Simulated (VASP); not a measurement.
# SmTa3Cl2 (P3m1) in VASP: further runs, part 2 of 2

VASP 6.6.1.

### Step 3. Relaxation of cell and atoms, PBE

The input, INCAR:

```
PREC     = Accurate       # precision mode
ENCUT    = 500            # plane-wave cutoff, eV
EDIFF    = 1E-7           # SCF threshold, eV
ISMEAR   = 0              # smearing method
SIGMA    = 0.1            # smearing width, eV
LREAL    = F              # projectors in reciprocal space
LASPH    = T              # aspherical terms in the spheres
NELM     = 200            # most SCF steps
ALGO     = Normal         # electronic algorithm
ISIF     = 3              # what is computed and relaxed
LWAVE    = F              # write WAVECAR
LCHARG   = F              # write CHGCAR
GGA      = PE             # functional
IBRION   = 2              # ionic algorithm
NSW      = 80             # ionic steps
EDIFFG   = -0.001         # ionic threshold
GGA_COMPAT= F            
NELMIN   = 4            
LMAXMIX  = 6              # l up to which the mixer works
```

The input, KPOINTS:

```
Automatic mesh
0
Gamma
  6 6 6
```

The input, POSCAR:

```
SmTa3Cl2
1.0
    4.8365769382      0.0000000000      0.0000000000
   -2.4182884691      4.1885984958      0.0000000000
    0.0000000000      0.0000000000      6.6966304252
Sm Ta Cl
1 3 2
Direct
    0.6666666667      0.3333333333      0.9467100725
    0.0000000000      0.0000000000      0.5763324800
    0.3333333333      0.6666666667      0.4615214634
    0.6666666667      0.3333333333      0.4842032530
    0.0000000000      0.0000000000      0.9409811665
    0.3333333333      0.6666666667      0.0902515648
```

Potentials or basis: VASP PAW PBE potentials, release 64 (Sm_3, Ta_pv, Cl), 4f in core.

Run with:

```sh
$ cat potpaw_PBE.64/Sm_3/POTCAR potpaw_PBE.64/Ta_pv/POTCAR potpaw_PBE.64/Cl/POTCAR > POTCAR
$ mpirun -np 1 vasp_std > vasp.out
```

Wall time 19 min (1 thread of Intel Xeon Platinum 8259CL at 2.50GHz (Skylake/Cascade Lake), shared host); peak memory 0.35 GiB.

Results (log left out):

```yaml
Free_energy: -45.1619 eV
Relaxed_volume: 22.60 Å³/atom
Relaxed_cell: a = 4.838 Å, b = 4.838 Å, c = 6.690 Å, α = 90.00°, β = 90.00°, γ = 120.00°
Space_group_after_relaxing_to_0.1_Å: P3m1 (No. 156)
Energy_gained_by_relaxing: 0.0 meV/atom
Ionic_steps: 18
Pressure_after_relaxing: 0.0 GPa
Band_gap_on_the_k_mesh: zero (bands 29 and 30 overlap by 0.83 eV)
```

The path:
| step | energy change (eV) | largest force (eV/Å) | pressure (GPa) | volume (Å³) |
| --- | --- | --- | --- | --- |
| 1 | 0.0000 | 0.0231 | 0.03 | 135.66 |
| 2 | 0.0000 | 0.0106 | -0.03 | 135.75 |
| 3 | 0.0000 | 0.0094 | -0.02 | 135.73 |
| 4 | -0.0001 | 0.0089 | 0.00 | 135.70 |
| 5 | -0.0001 | 0.0093 | 0.04 | 135.64 |
| 6 | -0.0001 | 0.0091 | 0.04 | 135.64 |
| 7 | -0.0001 | 0.0085 | 0.03 | 135.64 |
| 8 | -0.0001 | 0.0071 | 0.02 | 135.64 |
| 9 | -0.0001 | 0.0070 | 0.00 | 135.63 |
| 10 | -0.0001 | 0.0049 | 0.00 | 135.63 |
| 11 | -0.0001 | 0.0032 | 0.00 | 135.62 |
| 12 | -0.0001 | 0.0024 | 0.00 | 135.61 |
| 13 | -0.0001 | 0.0018 | 0.00 | 135.60 |
| 14 | -0.0001 | 0.0014 | 0.02 | 135.58 |
| 15 | -0.0001 | 0.0015 | 0.01 | 135.59 |
| 16 | -0.0001 | 0.0017 | 0.01 | 135.59 |
| 17 | -0.0001 | 0.0018 | 0.01 | 135.59 |
| 18 | -0.0001 | 0.0010 | 0.00 | 135.60 |

Final structure:
```
Sm Ta Cl
1.0
     4.83774    0.00000    0.00000
    -2.41887    4.18961    0.00000
     0.00000    0.00000    6.69014
Sm Ta Cl
1 3 2
Direct
  0.66667 0.33333 0.94790
  0.00000 0.00000 0.57605
  0.33333 0.66667 0.46101
  0.66667 0.33333 0.48450
  0.00000 0.00000 0.94132
  0.33333 0.66667 0.08922
```

Levels at points of the mesh, in eV from the Fermi level:
```csv
k point,band 27,band 28,band 29,band 30,band 31,band 32
"(0.00, 0.00, 0.00)",-1.00,-0.46,0.31,0.31,0.88,0.88
"(0.50, 0.00, 0.00)",-0.87,-0.82,-0.54,-0.41,1.58,1.60
"(0.00, 0.00, 0.50)",-0.99,0.42,0.42,0.49,0.68,0.68
"(0.50, 0.00, 0.50)",-0.90,-0.80,-0.51,0.54,1.01,1.44
```

Caveat: spin-orbit coupling is left out, which moves the levels of the heavy elements; the 4f electrons are frozen in the core, so they carry no moment and show no levels; the run has no spin polarisation. Spin polarisation is off, so any magnetic state and its effect on volume and gap are missing.

### Step 4. Relaxation of shape and atoms at fixed volume, PBE (23.29 Å³/atom)

This run uses another cell than the first one, of 23.29 Å³/atom.

The input, INCAR:

```
SYSTEM = SmTa3Cl2
PREC = Accurate ; ENCUT = 500
EDIFF = 1E-7 ; ISMEAR = 0
SIGMA = 0.1 ; LREAL = .FALSE.
LASPH = .TRUE. ; NELM = 200
ALGO = Normal ; ISIF = 4
LWAVE = .FALSE. ; LCHARG = .FALSE.
GGA = PE ; IBRION = 2
NSW = 50 ; EDIFFG = -0.01
GGA_COMPAT = .FALSE. ; NELMIN = 4
LMAXMIX = 6
```

The input, KPOINTS:

```
Automatic mesh
0
G
  6 6 6
  0 0 0
```

POSCAR: that of step 3 with these lines changed.

```diff
@@ -2,5 +2,5 @@
 1.0
-    4.8365769382      0.0000000000      0.0000000000
-   -2.4182884691      4.1885984958      0.0000000000
-    0.0000000000      0.0000000000      6.6966304252
+    4.8844669531      0.0000000000      0.0000000000
+   -2.4422334766      4.2300724653      0.0000000000
+    0.0000000000      0.0000000000      6.7629380091
 Sm Ta Cl
```

Run with:

```sh
$ cat potpaw_PBE.64/Sm_3/POTCAR potpaw_PBE.64/Ta_pv/POTCAR potpaw_PBE.64/Cl/POTCAR > POTCAR
$ mpirun -np 1 vasp_std > vasp.out
```

Wall time 19 min (1 thread of Intel Xeon Platinum 8259CL at 2.50GHz (Skylake/Cascade Lake), shared host); peak memory 0.36 GiB.

It converged, with:

* Free energy: -45.1420 eV
* Energy gained by relaxing: 2.3 meV/atom
* Ionic steps: 14
* Pressure after relaxing: -1.6 GPa
* Largest force after relaxing: 0.006 eV/Å
* Band gap on the k mesh: zero (bands 29 and 30 overlap by 0.78 eV)

Forces in eV/Å, atoms in the order of the input:
```
Sm   0.000  0.000 -0.001
Ta   0.000  0.000  0.005
Ta   0.000  0.000 -0.005
Ta   0.000  0.000 -0.001
Cl   0.000  0.000  0.006
Cl   0.000  0.000 -0.004
```

Step by step:
```
step  energy change (eV)  largest force (eV/Å)  pressure (GPa)  volume (Å³)
   1              0.0000                0.1354           -2.74       139.73
   2             -0.0058                0.1500           -2.46       139.73
   3             -0.0085                0.1781           -2.13       139.73
   4             -0.0121                0.0698           -1.92       139.73
   5             -0.0124                0.0416           -1.84       139.73
   6             -0.0129                0.0339           -1.75       139.73
   7             -0.0131                0.0328           -1.64       139.73
   8             -0.0134                0.0379           -1.62       139.73
   9             -0.0136                0.0456           -1.59       139.73
  10             -0.0138                0.0293           -1.58       139.73
  11             -0.0139                0.0137           -1.56       139.73
  12             -0.0139                0.0108           -1.57       139.73
  13             -0.0140                0.0134           -1.58       139.73
  14             -0.0140                0.0063           -1.59       139.73
```

Final structure:
```
Sm Ta Cl
1.0
     4.84339    0.00000    0.00000
    -2.42169    4.19450    0.00000
     0.00000    0.00000    6.87814
Sm Ta Cl
1 3 2
Direct
  0.66667 0.33333 0.94074
  0.00000 0.00000 0.57849
  0.33333 0.66667 0.46226
  0.66667 0.33333 0.48645
  0.00000 0.00000 0.93553
  0.33333 0.66667 0.09653
```

Levels at points of the mesh, in eV from the Fermi level:
```
           k point  band 25  band 26  band 27  band 28  band 29  band 30  band 31  band 32  band 33  band 34
(0.00, 0.00, 0.00)    -1.16    -1.00    -1.00    -0.51     0.32     0.32     0.85     0.85     1.73     2.10
(0.50, 0.00, 0.00)    -1.72    -1.50    -0.85    -0.81    -0.53    -0.35     1.46     1.53     1.97     2.59
(0.00, 0.00, 0.50)    -1.29    -1.00    -1.00     0.42     0.43     0.43     0.67     0.67     1.97     2.16
(0.50, 0.00, 0.50)    -1.46    -1.30    -0.89    -0.82    -0.50     0.51     1.11     1.31     1.61     1.97
```

Caveat: spin-orbit coupling is left out, which moves the levels of the heavy elements; the 4f electrons are frozen in the core, so they carry no moment and show no levels; the run has no spin polarisation.

### Step 5. Relaxation of shape and atoms at fixed volume, PBE (23.97 Å³/atom)

This run uses another cell than the first one, of 23.97 Å³/atom.

The input, INCAR:

```
PREC = Accurate
ENCUT = 500
EDIFF = 1E-7
ISMEAR = 0
SIGMA = 0.1
LREAL = F
LASPH = T
NELM = 200
ALGO = Normal
ISIF = 4
LWAVE = F
LCHARG = F
GGA = PE
IBRION = 2
NSW = 50
EDIFFG = -0.01
GGA_COMPAT = F
NELMIN = 4
LMAXMIX = 6
```

The input, KPOINTS:

```
Automatic mesh
0
Gamma
  6 6 6
```

The input, POSCAR:

```
SmTa3Cl2
1.0
    4.8880034732      0.0000000000      0.0000000000
   -2.4440017366      4.2331351816      0.0000000000
    0.0000000000      0.0000000000      6.9498492884
Sm Ta Cl
1 3 2
Direct
    0.6666666667      0.3333333333      0.9395786472
    0.0000000000      0.0000000000      0.5789671941
    0.3333333333      0.6666666667      0.4625439607
    0.6666666667      0.3333333333      0.4862641967
    0.0000000000      0.0000000000      0.9355298176
    0.3333333333      0.6666666667      0.0971161838
```

Run with:

```sh
$ cat potpaw_PBE.64/Sm_3/POTCAR potpaw_PBE.64/Ta_pv/POTCAR potpaw_PBE.64/Cl/POTCAR > POTCAR
$ mpirun -np 1 vasp_std > vasp.out
```

Wall time 19 min (1 thread of Intel Xeon Platinum 8259CL at 2.50GHz (Skylake/Cascade Lake), shared host); peak memory 0.36 GiB.

It converged, with:

| Property | Result |
| --- | --- |
| Free energy | -45.0870 eV |
| Energy gained by relaxing | 2.4 meV/atom |
| Ionic steps | 13 |
| Pressure after relaxing | -2.8 GPa |
| Largest force after relaxing | 0.005 eV/Å |
| Band gap on the k mesh | zero (bands 29 and 30 overlap by 0.71 eV) |

Forces on the atoms (eV/Å):
```
Sm   0.000  0.000 -0.003
Ta   0.000  0.000  0.005
Ta   0.000  0.000 -0.002
Ta   0.000  0.000 -0.003
Cl   0.000  0.000  0.003
Cl   0.000  0.000  0.000
```

The path:
| step | energy change (eV) | largest force (eV/Å) | pressure (GPa) | volume (Å³) |
| --- | --- | --- | --- | --- |
| 1 | 0.0000 | 0.1400 | -4.00 | 143.80 |
| 2 | -0.0053 | 0.1449 | -3.74 | 143.80 |
| 3 | -0.0085 | 0.1765 | -3.38 | 143.80 |
| 4 | -0.0121 | 0.0747 | -3.19 | 143.80 |
| 5 | -0.0128 | 0.0447 | -3.07 | 143.80 |
| 6 | -0.0133 | 0.0364 | -2.97 | 143.80 |
| 7 | -0.0135 | 0.0339 | -2.88 | 143.80 |
| 8 | -0.0135 | 0.0328 | -2.84 | 143.80 |
| 9 | -0.0138 | 0.0348 | -2.81 | 143.80 |
| 10 | -0.0140 | 0.0448 | -2.77 | 143.80 |
| 11 | -0.0143 | 0.0251 | -2.75 | 143.80 |
| 12 | -0.0144 | 0.0191 | -2.74 | 143.80 |
| 13 | -0.0145 | 0.0048 | -2.76 | 143.80 |

Final structure:
```
Sm Ta Cl
1.0
     4.84446    0.00000    0.00000
    -2.42223    4.19543    0.00000
     0.00000    0.00000    7.07534
Sm Ta Cl
1 3 2
Direct
  0.66667 0.33333 0.93272
  0.00000 0.00000 0.58102
  0.33333 0.66667 0.46347
  0.66667 0.33333 0.48946
  0.00000 0.00000 0.92996
  0.33333 0.66667 0.10337
```

Levels at points of the mesh, in eV from the Fermi level:
| k point | band 25 | band 26 | band 27 | band 28 | band 29 | band 30 | band 31 | band 32 | band 33 | band 34 |
| --- | --- | --- | --- | --- | --- | --- | --- | --- | --- | --- |
| (0.00, 0.00, 0.00) | -1.16 | -1.00 | -1.00 | -0.53 | 0.31 | 0.31 | 0.81 | 0.81 | 1.62 | 2.14 |
| (0.50, 0.00, 0.00) | -1.69 | -1.46 | -0.85 | -0.81 | -0.52 | -0.30 | 1.33 | 1.46 | 1.81 | 2.45 |
| (0.00, 0.00, 0.50) | -1.34 | -1.01 | -1.01 | 0.37 | 0.41 | 0.41 | 0.66 | 0.66 | 1.75 | 2.16 |
| (0.50, 0.00, 0.50) | -1.48 | -1.38 | -0.88 | -0.85 | -0.49 | 0.48 | 1.19 | 1.19 | 1.54 | 1.84 |

Caveat: spin-orbit coupling is left out, which moves the levels of the heavy elements; the 4f electrons are frozen in the core, so they carry no moment and show no levels; the run has no spin polarisation. With open d or f shells a metallic result of PBE can be an artefact of self-interaction; +U or a hybrid may open a gap.

### Step 6. Summary

```csv
task,cell,gap on the mesh (eV),pressure (GPa),relaxed volume (Å³/atom)
relaxation of cell and atoms,"relaxed from a = 4.836, b = 4.836, c = 6.700 Å, angles 90.0, 90.0, 120.0°, 6 atoms, atomic positions A",none,0.0,22.59
relaxation of cell and atoms,"relaxed from a = 4.837, b = 4.837, c = 6.697 Å, angles 90.0, 90.0, 120.0°, 6 atoms, atomic positions B",none,0.0,22.60
relaxation of shape and atoms at fixed volume,"relaxed from a = 4.884, b = 4.884, c = 6.763 Å, angles 90.0, 90.0, 120.0°, 6 atoms, atomic positions B",none,-1.6,-
relaxation of shape and atoms at fixed volume,"relaxed from a = 4.888, b = 4.888, c = 6.950 Å, angles 90.0, 90.0, 120.0°, 6 atoms, atomic positions C",none,-2.8,-
```

Alike in all rows: level PBE; potentials or basis VASP PAW PBE potentials, release 64 (Sm_3, Ta_pv, Cl), 4f in core; no spin polarisation; k mesh 6 × 6 × 6; cutoff (eV) 500; smearing gaussian 0.1 eV.

Caveats: spin-orbit coupling is left out, which moves the levels of the heavy elements; the 4f electrons are frozen in the core, so they carry no moment and show no levels; the run has no spin polarisation.

Total energies depend on the potentials used, so only differences within one code and one set of settings carry meaning.
